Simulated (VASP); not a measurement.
Here is a VASP 6.6.1 calculation.

INCAR

```
PREC = Accurate
ENCUT = 600
EDIFF = 1E-6
ISMEAR = 0
SIGMA = 0.02
LREAL = False
LASPH = True
NELM = 120
ALGO = Normal
ISIF = 2
LWAVE = False
LCHARG = True
GGA = PE
LELF = True
LVHAR = True
NBANDS = 15
GGA_COMPAT = False
```

The input KPOINTS:

```
Automatic mesh
0
Gamma
  8 8 8
```

POSCAR

```
CaO
1.0
    0.0000000000      2.3406483312      2.3406483312
    2.3406483312      0.0000000000      2.3406483312
    2.3406483312      2.3406483312      0.0000000000
Ca O
1 1
Direct
    0.0000000000      0.0000000000      0.0000000000
    0.5000000000      0.5000000000      0.5000000000
```

Potentials or basis: VASP PAW PBE potentials, release 64 (Ca_sv, O).

The run is started by

```sh
$ cat potpaw_PBE.64/Ca_sv/POTCAR potpaw_PBE.64/O/POTCAR > POTCAR
$ mpirun -np 1 vasp_std > vasp.out
```

(1) Predict the band gap on the k mesh.

(2) Estimate the pressure.

## Answers

(1) 3.60 eV (least direct gap 3.95 eV).

(2) 12.9 GPa.

Caveat: the cell stands under pressure.

Cost: the PBE single point behind this (2 atoms in its input) took 14 s on one MPI rank of Intel Xeon 8481C. The host was shared with other jobs, which can slow a run.
